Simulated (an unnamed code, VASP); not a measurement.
**SiC20 in VASP and in the unnamed code**

Contents of INCAR:

```
SYSTEM = SiC20
PREC     = Accurate       ! precision mode
ENCUT    = 520            ! plane-wave cutoff, eV
EDIFF    = 1E-6           ! SCF threshold, eV
ISMEAR   = 0              ! smearing method
SIGMA    = 0.1            ! smearing width, eV
LREAL    = Auto         
LASPH    = .True.         ! aspherical terms in the spheres
NELM     = 80             ! most SCF steps
ALGO     = Normal         ! electronic algorithm
ISIF     = 2              ! what is computed and relaxed
LWAVE    = .False.        ! write WAVECAR
LCHARG   = .False.        ! write CHGCAR
LDIPOL   = .True.       
IDIPOL   = 3            
DIPOL    = 0.5 0.5 0.306
GGA      = PE             ! functional
IVDW     = 12             ! dispersion correction
NBANDS   = 58             ! bands
```

KPOINTS

```
regular mesh
0
Gamma
  6 4 1
  0 0 0
```

POSCAR

```
SiC20
1.0
    4.9300510483      0.0000000000      0.0000000000
   -1.2325127621      7.0736882673      0.0000000000
    0.0000000000      0.0000000000     22.1293523549
C Si
20 1
Direct
    0.3858166895      0.5432667578      0.1807554029
    0.8858166895      0.5432667578      0.1807554029
    0.2722014076      0.0888056305      0.2267404590
    0.7722014076      0.0888056305      0.2267404590
    0.4009962183      0.6039848731      0.2420688497
    0.9009962183      0.6039848731      0.2420688497
    0.0297911243      0.1191644973      0.2573972018
    0.5297911243      0.1191644973      0.2573972018
    0.1585861258      0.6343445031      0.2727255152
    0.6585861258      0.6343445031      0.2727255152
    0.0461074868      0.1844301691      0.3199090572
    0.5461074868      0.1844301691      0.3199090572
    0.1537589873      0.6150359018      0.3368154657
    0.6537589873      0.6150359018      0.3368154657
    0.3084764848      0.2339064522      0.3480645378
    0.8084764848      0.2339064522      0.3480645378
    0.3880568074      0.5522270554      0.3629961795
    0.8880568074      0.5522270554      0.3629961795
    0.3445502047      0.3782016492      0.3944694004
    0.8445502047      0.3782016492      0.3944694004
    0.7195502047      0.6282016492      0.5481114928
```

Input for the unnamed code:

```yaml
crystal:
  lattice:
    - [4.9300510483, 0.0, 0.0]
    - [-1.2325127621, 7.0736882673, 0.0]
    - [0.0, 0.0, 22.1293523549]
  atoms:
    - { symbol: C, position: [0.3858166895, 0.5432667578, 0.1807554029] }
    - { symbol: C, position: [0.8858166895, 0.5432667578, 0.1807554029] }
    - { symbol: C, position: [0.2722014076, 0.0888056305, 0.226740459] }
    - { symbol: C, position: [0.7722014076, 0.0888056305, 0.226740459] }
    - { symbol: C, position: [0.4009962183, 0.6039848731, 0.2420688497] }
    - { symbol: C, position: [0.9009962183, 0.6039848731, 0.2420688497] }
    - { symbol: C, position: [0.0297911243, 0.1191644973, 0.2573972018] }
    - { symbol: C, position: [0.5297911243, 0.1191644973, 0.2573972018] }
    - { symbol: C, position: [0.1585861258, 0.6343445031, 0.2727255152] }
    - { symbol: C, position: [0.6585861258, 0.6343445031, 0.2727255152] }
    - { symbol: C, position: [0.0461074868, 0.1844301691, 0.3199090572] }
    - { symbol: C, position: [0.5461074868, 0.1844301691, 0.3199090572] }
    - { symbol: C, position: [0.1537589873, 0.6150359018, 0.3368154657] }
    - { symbol: C, position: [0.6537589873, 0.6150359018, 0.3368154657] }
    - { symbol: C, position: [0.3084764848, 0.2339064522, 0.3480645378] }
    - { symbol: C, position: [0.8084764848, 0.2339064522, 0.3480645378] }
    - { symbol: C, position: [0.3880568074, 0.5522270554, 0.3629961795] }
    - { symbol: C, position: [0.8880568074, 0.5522270554, 0.3629961795] }
    - { symbol: C, position: [0.3445502047, 0.3782016492, 0.3944694004] }
    - { symbol: C, position: [0.8445502047, 0.3782016492, 0.3944694004] }
    - { symbol: Si, position: [0.7195502047, 0.6282016492, 0.5481114928] }
basis:
  ecutwfc: 420
kpoints:
  mp_grid: { grid: [6, 4, 1] }
hamiltonian:
  xc: pbe
  pseudopotentials: { kind: paw, paw: { folder: soft_1 } }
  dispersion: d3bj
scf:
  occupations: { method: gaussian, width: 0.1 }
output:
  forces: true
  eigenvalues: true
efield:
  axis: 3
  dipole_correction: true
  ramp_width: 0.04
```

Alike in both runs: task single point; functional PBE; dispersion D3(BJ); k mesh 6 × 4 × 1; occupations gaussian, width 0.1 eV; no spin polarisation.

```csv
,VASP,unnamed code
version,VASP 6.6.1,unnamed code
potentials or method,"VASP PAW PBE potentials, release 64 (C, Si)","scalar-relativistic, plane waves, PAW"
plane-wave cutoff (eV),520,420
valence electrons in the cell,84,84
```

```tsv
	VASP	unnamed code	unnamed code less VASP
gap on the k mesh at the Fermi level (eV)	none	none	-
rms of the force components (eV/Å)	0.729	0.739	+0.0098
```

Atom by atom the forces differ by 0.020 eV/Å (rms over components). A gap of «none» marks a metal or a gap that the smearing closes. The unnamed code's warnings: vacuum below fermi.

How long it took:

|  | VASP | unnamed code |
| --- | --- | --- |
| wall time | not given | 46 s |
| run on | 1 core | 4 threads |
| processor | AMD EPYC 9R45 (Zen 5) | Intel Xeon Platinum 8488C (Sapphire Rapids) |
| launch command | `mpirun -np 1 vasp_std > vasp.out` | `dft run input.yaml --threads 4 --pin off --max-ram 12288MiB --backend cpu --events-out ev --progress --plain --runs-dir out` |

Each run was timed once on a shared host, so it is rough. A time includes anything else that the run computed. The unnamed code was a development build. These times show the scale of the cost.
